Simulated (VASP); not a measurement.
Set up this calculation in VASP 6.6.1, as the native input.

- Task: single point
- Functional: PBE
- Potentials or basis: VASP PAW PBE potentials, release 64 (Er_3, O), 4f in core
- Cutoff: 600 eV
- k mesh: 6 × 6 × 6
- Occupations: gaussian, width 0.1 eV
- Spin: no spin polarisation
- Dipole correction: no
- Mended: yes
- Further INCAR settings: ALGO = Normal; EDIFF = 1e-06; NBANDS = 14

The structure of ErO lies in POSCAR:

```
ErO
1.0
    0.0000000000      2.7138176600      2.7138176600
    2.7138176600      0.0000000000      2.7138176600
    2.7138176600      2.7138176600      0.0000000000
Er O
1 1
Direct
    0.7500000000      0.7500000000      0.7500000000
    0.0000000000      0.0000000000      0.0000000000
```

The cell was built from a structure type or drawn by symmetry, and may not be a known phase.

The input as run:

INCAR

```
PREC     = Accurate       # precision mode
ENCUT    = 600            # plane-wave cutoff, eV
EDIFF    = 1E-6           # SCF threshold, eV
ISMEAR   = 0              # smearing method
SIGMA    = 0.1            # smearing width, eV
LREAL    = F              # projectors in reciprocal space
LASPH    = T              # aspherical terms in the spheres
NELM     = 200            # most SCF steps
ALGO     = Normal         # electronic algorithm
ISIF     = 2              # what is computed and relaxed
LWAVE    = F              # write WAVECAR
LCHARG   = F              # write CHGCAR
GGA      = PE             # functional
NBANDS   = 14             # bands
GGA_COMPAT= F            
LMAXMIX  = 6              # l up to which the mixer works
```

KPOINTS

```
regular mesh
0
Gamma
  6 6 6
```

Potentials or basis: VASP PAW PBE potentials, release 64 (Er_3, O), 4f in core.

The run is started by

```console
$ cat potpaw_PBE.64/Er_3/POTCAR potpaw_PBE.64/O/POTCAR > POTCAR
$ mpirun -np 1 vasp_std > vasp.out
```

It gave:

| Quantity | Value |
| --- | --- |
| Pressure | -10.5 GPa |
| Band gap on the k mesh | zero (an odd number of electrons rules out a gap without spin polarisation) |

Caveat: the cell stands under tension; spin-orbit coupling is left out, which moves the levels of the heavy elements; the 4f electrons are frozen in the core, so they carry no moment and show no levels; an odd number of electrons without spin polarisation forces a metal; a magnetic or distorted state may lie lower; the run has no spin polarisation.

Wall time 6.6 s on 1 thread of Intel(R) Xeon(R) 6975P-C (Granite Rapids) (shared host), peak memory 0.18 GiB.
